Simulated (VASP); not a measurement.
Crystal: SnO3.

```
Sn O
1.0
     4.23126    0.00000    0.00000
    -2.11563    3.66438    0.00000
     0.00000    0.00000    4.40030
Sn O
1 3
Direct
  0.00000 0.00000 0.00000
  0.50000 0.00000 0.50000
  0.00000 0.50000 0.50000
  0.50000 0.50000 0.50000
```

The cell was generated, and may not be a known phase.

| Quantity | Value |
| --- | --- |
| Program | VASP 6.6.1 |
| Task | relaxation of cell and atoms |
| Functional | PBE |
| Potentials or basis | VASP PAW PBE potentials, release 64 (Sn_d, O) |
| Cutoff | 600 eV |
| k mesh | 5 × 5 × 5 |
| Occupations | gaussian, width 0.2 eV |
| Spin | no spin polarisation |

At the start: pressure -13.9 GPa; volume 17.06 Å³/atom.

Q: How do energy, volume and symmetry change on relaxing?

A: Over 8 steps the energy falls by 389.6 meV/atom and the volume is 12.15 Å³/atom (-28.8 %); space group P6/mmm (No. 191, to 0.1 Å) before and after.

The path:
| step | energy change (eV) | largest force (eV/Å) | pressure (GPa) | volume (Å³) |
| --- | --- | --- | --- | --- |
| 1 | 0.0000 | 0.0000 | -13.94 | 68.23 |
| 2 | -1.1556 | 0.0000 | -3.96 | 54.49 |
| 3 | -1.2715 | 0.0000 | 1.92 | 50.87 |
| 4 | -1.2810 | 0.0000 | 4.17 | 49.75 |
| 5 | -1.5186 | 0.0000 | 0.37 | 49.68 |
| 6 | -1.5540 | 0.0000 | -1.14 | 49.54 |
| 7 | -1.5550 | 0.0000 | -1.38 | 49.51 |
| 8 | -1.5584 | 0.0000 | 0.28 | 48.60 |

Final structure:
```cif
data_structure
_symmetry_space_group_name_H-M 'P 1'
_symmetry_Int_Tables_number 1
_cell_length_a 4.1244
_cell_length_b 4.1244
_cell_length_c 3.2994
_cell_angle_alpha 90.000
_cell_angle_beta 90.000
_cell_angle_gamma 120.000
_cell_volume 48.60
loop_
_atom_site_label
_atom_site_type_symbol
_atom_site_fract_x
_atom_site_fract_y
_atom_site_fract_z
_atom_site_occupancy
Sn1 Sn 0.00000 0.00000 0.00000 1
O1 O 0.50000 0.00000 0.50000 1
O2 O 0.00000 0.50000 0.50000 1
O3 O 0.50000 0.50000 0.50000 1
```

Caveat: the volume moved by over 15 % at a fixed basis, so the end points are rough.

The PBE cell relaxation behind this (4 atoms in its input) took 2.8 min of wall time on one MPI rank of Intel Xeon 8481C. Launch command: `mpirun -np 1 vasp_std > vasp.out`. The host was shared, so the time is rough.
